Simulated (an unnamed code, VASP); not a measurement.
## One calculation of SiGe2, two programs

```
Si Ge
1.0
     4.00092   -0.00014   -0.00018
    -2.00058    3.46456    0.00010
    -0.00160    0.00098   19.52206
Si Ge
4 8
Direct
  0.00042 0.00011 0.06048
  0.99982 0.99985 0.56046
  0.99994 0.00011 0.43953
  0.99995 0.99979 0.93954
  0.66713 0.33340 0.10085
  0.66653 0.33318 0.60084
  0.66628 0.33269 0.22830
  0.66685 0.33413 0.72830
  0.33324 0.66678 0.39916
  0.33324 0.66647 0.89916
  0.33299 0.66602 0.27169
  0.33360 0.66745 0.77171
```

Change from the starting cell: cell x2, atoms moved at random (sigma 0.1 Å) and cell strained at random (1.5 %), then relaxed without symmetry.

Alike in both runs: functional PBE; k mesh 6 × 6 × 1; occupations gaussian, width 0.1 eV; no spin polarisation.

The unnamed code relaxed the structure, and its values are those at the end. VASP's run is a single point on that final structure, the one shown.

|  | VASP | unnamed code |
| --- | --- | --- |
| version | VASP 6.6.1 | unnamed code |
| potentials or method | VASP PAW PBE potentials, release 64 (Si, Ge_d) | scalar-relativistic, plane waves, PAW |
| plane-wave cutoff (eV) | 520 | 420 |
| valence electrons in the cell | 128 | 128 |

```csv
,VASP,unnamed code,unnamed code less VASP
gap on the k mesh at the Fermi level (eV),0.44,0.43,-0.004
least direct gap on the mesh (eV),0.44,0.43,-0.004
pressure (GPa),-0.1,0.0,+0.07
rms of the force components (eV/Å),0.006,0.005,-0.0001
```

The functional is the same, so the differences come from potentials, cutoffs and numerics.

Cost of the runs:

- unnamed code: 278 s of wall time on 1 thread of an Intel Xeon at 2.5 GHz (Skylake/Cascade Lake), started by `dft run input.yaml --threads 1 --pin off --max-ram 2560MiB --backend cpu --events-out ev --progress --plain --runs-dir out`.

Each run was timed once on a host shared with other jobs, which can slow it. The unnamed code's time covers its whole relaxation, of 5 steps. The unnamed code was a development build.
